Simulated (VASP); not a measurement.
## Na2PdF6: single point with PBE

Na2PdF6:

```
F Pd Na
1.0
     5.34980    0.00000    0.00000
    -2.67490    4.63307    0.00000
     0.00000    0.00000    4.36724
F Pd Na
6 1 2
Direct
  0.15000 0.85000 0.24000
  0.15000 0.30000 0.24000
  0.70000 0.85000 0.24000
  0.85000 0.15000 0.76000
  0.30000 0.15000 0.76000
  0.85000 0.70000 0.76000
  0.00000 0.00000 0.00000
  0.66670 0.33330 0.70000
  0.33330 0.66670 0.30000
```

```json
{"Program": "VASP 6.6.1", "Task": "single point", "Functional": "PBE", "Potentials or basis": "VASP PAW PBE potentials, release 64 (F, Pd, Na_pv)", "Cutoff": "600 eV", "k mesh": "6 × 6 × 6", "Occupations": "fermi-dirac, width 0.015 eV", "Spin": "no spin polarisation", "Dipole correction": "no", "Further INCAR settings": "ALGO = Normal; EDIFF = 1e-06; NBANDS = 43"}
```

```
Pressure               : 64.9 GPa
Largest force          : 2.845 eV/Å
Band gap on the k mesh : 3.54 eV (least direct gap 3.56 eV)
```

Forces on the atoms (eV/Å):
```
F    0.275 -0.159  2.327
F    0.001  0.330  2.330
F   -0.286 -0.166  2.330
F   -0.275  0.159 -2.327
F    0.286  0.166 -2.330
F   -0.001 -0.330 -2.330
Pd   0.000  0.000  0.000
Na  -0.010  0.006 -2.845
Na   0.010 -0.006  2.845
```

Stress tensor (GPa, compression positive):
```
76.75 -0.03  0.01
-0.03 76.71  0.00
 0.01  0.00 41.27
```

Levels at points of the mesh, in eV from the valence-band top:
| k point | band 30 | band 31 | band 32 | band 33 | band 34 | band 35 | band 36 | band 37 |
| --- | --- | --- | --- | --- | --- | --- | --- | --- |
| (0.00, 0.00, 0.00) | -2.47 | -0.68 | -0.39 | -0.39 | 3.95 | 3.95 | 4.84 | 8.44 |
| (0.50, 0.00, 0.00) | -2.63 | -0.59 | -0.40 | -0.16 | 3.71 | 3.97 | 6.59 | 7.27 |
| (0.50, 0.50, 0.00) | -2.63 | -0.59 | -0.40 | -0.16 | 3.71 | 3.97 | 6.59 | 7.27 |
| (0.00, 0.00, 0.50) | -2.64 | -0.62 | -0.62 | -0.20 | 3.93 | 3.93 | 6.83 | 6.94 |
| (0.50, 0.00, 0.50) | -2.62 | -0.67 | -0.44 | -0.02 | 3.54 | 3.91 | 7.89 | 7.96 |
| (0.50, 0.50, 0.50) | -2.62 | -0.66 | -0.44 | -0.02 | 3.54 | 3.91 | 7.89 | 7.96 |

It took 8.2 min on 1 thread of Intel(R) Xeon(R) Processor (Emerald Rapids), on a shared host, peak memory 0.48 GiB.

Caveat: the stress differs along the axes, from 41 to 77 GPa; forces of over 1 eV/Å act on the atoms, so gaps and moduli don't describe the material at rest. A k mesh can miss the band edges.
